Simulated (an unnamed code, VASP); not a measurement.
# Two plane-wave programs on SnSe2

File INCAR:

```
SYSTEM = SnSe2
PREC = Accurate
ENCUT = 520
EDIFF = 1E-6
ISMEAR = 0
SIGMA = 0.05
LREAL = .FALSE.
LASPH = .TRUE.
NELM = 80
ALGO = Normal
ISIF = 2
LWAVE = .FALSE.
LCHARG = .TRUE.
GGA = PE
LELF = .TRUE.
LVHAR = .TRUE.
NBANDS = 20
```

Contents of KPOINTS:

```
Automatic mesh
0
G
  12 12 6
  0 0 0
```

The input POSCAR:

```
SnSe2
1.0
    3.8109987816      0.0000000000      0.0000000000
   -1.9054993908      3.3004217586      0.0000000000
    0.0000000000      0.0000000000      6.1370000000
Sn Se
1 2
Direct
    0.0000000000      0.0000000000      0.0000000000
    0.3424667976      0.8030128772      0.2500000000
    0.6666666667      0.3333333333      0.7500000000
```

Input for the unnamed code:

```yaml
crystal:
  lattice:
    - [3.8109987816, 0.0, 0.0]
    - [-1.9054993908, 3.3004217586, 0.0]
    - [0.0, 0.0, 6.137]
  atoms:
    - { symbol: Sn, position: [0.0, 0.0, 0.0] }
    - { symbol: Se, position: [0.3424667976, 0.8030128772, 0.25] }
    - { symbol: Se, position: [0.6666666667, 0.3333333333, 0.75] }
basis:
  ecutwfc: 420
kpoints:
  mp_grid: { grid: [12, 12, 6] }
hamiltonian:
  xc: pbe
scf:
  occupations: { method: gaussian, width: 0.05 }
output:
  forces: true
  stress: true
  eigenvalues: true
```

Alike in both runs: task single point; functional PBE; k mesh 12 × 12 × 6; occupations gaussian, width 0.05 eV; no spin polarisation.

|  | VASP | unnamed code |
| --- | --- | --- |
| version | VASP 6.6.1 | unnamed code |
| potentials or method | VASP PAW PBE potentials, release 64 (Sn_d, Se) | scalar-relativistic, plane waves, PAW |
| plane-wave cutoff (eV) | 520 | 420 |
| valence electrons in the cell | 26 | 46 |

```csv
,VASP,unnamed code,unnamed code less VASP
gap on the k mesh at the Fermi level (eV),0.06,0.06,+0.003
least direct gap on the mesh (eV),0.70,0.70,+0.005
pressure (GPa),8.6,8.6,-0.07
"traceless stress, the component that is largest in VASP (GPa)",5.58,5.60,+0.021
rms of the force components (eV/Å),1.384,1.382,-0.0019
```

Atom by atom the forces differ by 0.008 eV/Å (rms over components). VASP's potentials hold 26 valence electrons a cell and the unnamed code's 46, so a difference there can come from the potentials and not from the codes.

Cost of the runs:

- unnamed code: 33 s of wall time on 1 thread of an Intel Xeon 6975P-C (Granite Rapids), started by `dft run input.yaml --threads 1 --pin off --max-ram 2560MiB --backend cpu --events-out ev --progress --plain --runs-dir out`.

Each run was timed once on a host shared with other jobs, which can slow it. A time includes anything else that the run computed. The unnamed code was a development build.
